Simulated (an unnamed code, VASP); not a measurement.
**Two plane-wave programs on Ga3As3N2**

```
Ga As N
1.0
     4.01370    0.00000    0.00000
     0.00000    5.67623    0.00000
     0.00000    0.00000   22.88527
Ga As N
3 3 2
Direct
  0.50000 0.50000 0.17478
  0.00000 0.06538 0.27327
  0.50000 0.48946 0.32920
  0.00000 0.25000 0.17478
  0.50000 0.81022 0.25542
  0.00000 0.28876 0.36640
  0.25000 0.28876 0.51497
  0.25000 0.28876 0.56304
```

Alike in both runs: task single point; functional PBE; dispersion D3(BJ); k mesh 7 × 5 × 1; occupations gaussian, width 0.05 eV; no spin polarisation.

```csv
,VASP,unnamed code
version,VASP 6.6.1,unnamed code
potentials or method,"VASP PAW PBE potentials, release 64 (Ga_d, As_d, N)","scalar-relativistic, plane waves, PAW"
plane-wave cutoff (eV),520,420
valence electrons in the cell,94,94
```

|  | VASP | unnamed code | unnamed code less VASP |
| --- | --- | --- | --- |
| gap on the k mesh at the Fermi level (eV) | 0.40 | 0.41 | +0.003 |
| least direct gap on the mesh (eV) | 0.75 | 0.75 | +0.003 |
| rms of the force components (eV/Å) | 0.689 | 0.331 | -0.3580 |

One of these differences is far larger than is usual between the two programs; its cause wasn't traced.

Noted on VASP's run: the standard files for N, O and F lose accuracy on very short bonds.

Run times:

|  | VASP | unnamed code |
| --- | --- | --- |
| wall time | not given | 78 s |
| run on | 1 core | 2 threads |
| processor | Intel Xeon Platinum 8259CL (Skylake/Cascade Lake) | Arm Neoverse N1 |
| launch command | `mpirun -np 1 vasp_std > vasp.out` | `dft run input.yaml --threads 2 --pin off --max-ram 6144MiB --backend cpu --events-out ev --progress --plain --runs-dir out` |

Each time is that of a single run on a host shared with other jobs, which can slow it. A time includes anything else that the run computed. The unnamed code was a development build.
